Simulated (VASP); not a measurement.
## RaCl2: single point with PBEsol

Crystal: RaCl2.

```xyz
3
Lattice="0.0000 4.0726 4.0726 4.0726 0.0000 4.0726 4.0726 4.0726 0.0000" Properties=species:S:1:pos:R:3 pbc="T T T"
Ra    0.0000    0.0000    0.0000
Cl    2.0363    2.0363    2.0363
Cl    6.1088    6.1088    6.1088
```

* Program: VASP 6.6.1
* Task: single point
* Functional: PBEsol
* Potentials or basis: VASP PAW PBE potentials, release 64 (Ra_sv, Cl)
* Cutoff: 520 eV
* k mesh: 4 × 4 × 4
* Occupations: gaussian, width 0.1 eV
* Spin: no spin polarisation

* Pressure: -4.5 GPa
* Band gap on the k mesh: 4.25 eV (least direct gap 4.33 eV)

Levels at points of the mesh, in eV from the valence-band top:
| k point | band 9 | band 10 | band 11 | band 12 | band 13 | band 14 | band 15 | band 16 |
| --- | --- | --- | --- | --- | --- | --- | --- | --- |
| (0.00, 0.00, 0.00) | -1.02 | -0.09 | -0.09 | -0.09 | 4.25 | 6.13 | 6.13 | 8.19 |
| (0.50, 0.00, 0.00) | -0.71 | -0.51 | -0.37 | -0.37 | 6.25 | 6.49 | 6.49 | 7.01 |
| (0.50, 0.50, 0.00) | -0.72 | -0.16 | -0.16 | 0.00 | 5.59 | 6.28 | 7.22 | 7.58 |

Wall time 22 s on 1 thread of Intel(R) Xeon(R) Platinum 8488C (Sapphire Rapids), on a shared host, peak memory 0.32 GiB.

Caveat: the cell stands under tension; the PAW data sets were made with another functional, which shifts forces and pressure a little; spin-orbit coupling is left out, which moves the levels of the heavy elements. A k mesh can miss the band edges.
